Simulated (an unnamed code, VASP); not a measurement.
**One calculation of Nb, two programs**

File INCAR:

```
SYSTEM = Nb
PREC = Accurate
ENCUT = 520
EDIFF = 1E-6
ISMEAR = -1
SIGMA = 0.1
LREAL = .FALSE.
LASPH = .TRUE.
NELM = 80
ALGO = Normal
ISIF = 2
LWAVE = .FALSE.
LCHARG = .TRUE.
GGA = RE
LELF = .TRUE.
LVHAR = .TRUE.
NBANDS = 26
```

KPOINTS

```
regular mesh
0
G
  9 9 13
  0 0 0
```

File POSCAR:

```
Nb
1.0
    4.6990003349      0.0000000000      0.0000000000
   -2.3495001675      4.0694536625      0.0000000000
    0.0000000000      0.0000000000      2.5864198137
Nb
3
Direct
    1.0000000000      1.0000000000      0.0000000000
    0.3333333333      0.6666666667      0.5000000000
    0.6666666667      0.3333333333      0.5000000000
```

Input for the unnamed code:

```yaml
crystal:
  lattice:
    - [4.6990003349, 0.0, 0.0]
    - [-2.3495001675, 4.0694536625, 0.0]
    - [0.0, 0.0, 2.5864198137]
  atoms:
    - { symbol: Nb, position: [1.0, 1.0, 0.0] }
    - { symbol: Nb, position: [0.3333333333, 0.6666666667, 0.5] }
    - { symbol: Nb, position: [0.6666666667, 0.3333333333, 0.5] }
hamiltonian:
  xc: revpbe
  pseudopotentials:
    kind: paw
    paw:
      Nb: "pseudopotentials/Nb.paw"
basis:
  ecutwfc: 420
  fft_grid_basis: typed
kpoints:
  mp_grid: { grid: [9, 9, 13], shift: [0, 0, 0] }
magnetization:
  spin_polarized: false
scf:
  occupations: { method: fermi_dirac, width: 0.1 }
  lower_state_search: "off"
output:
  stress: true
```

Alike in both runs: task single point; functional revPBE; k mesh 9 × 9 × 13; occupations fermi-dirac, width 0.1 eV; no spin polarisation.

|  | VASP | unnamed code |
| --- | --- | --- |
| version | VASP 6.6.1 | unnamed code |
| potentials or method | VASP PAW PBE potentials, release 64 (Nb_sv) | plane waves (420 eV) with PAW, scalar-relativistic |
| plane-wave cutoff (eV) | 520 | 420 |
| valence electrons in the cell | 39 | 39 |

|  | VASP | unnamed code | unnamed code less VASP |
| --- | --- | --- | --- |
| pressure (GPa) | 25.4 | 25.8 | +0.36 |
| traceless stress, the component that is largest in VASP (GPa) | 1.25 | 1.13 | -0.113 |

VASP's potentials were made for PBE, not for revPBE. With one functional, cell and mesh, what is left measures potentials, basis and numerics.

Time and hardware:

- unnamed code: 2.3 s of wall time on 2 threads of an Arm Neoverse V1, started by `dft run input.yaml --threads 2 --pin off --max-ram 5120MiB --backend cpu --events-out ev --progress --plain --runs-dir out`.

Each run was timed once on a host shared with other jobs, which can slow it. A run may also have computed things that aren't shown. The unnamed code was a development build.
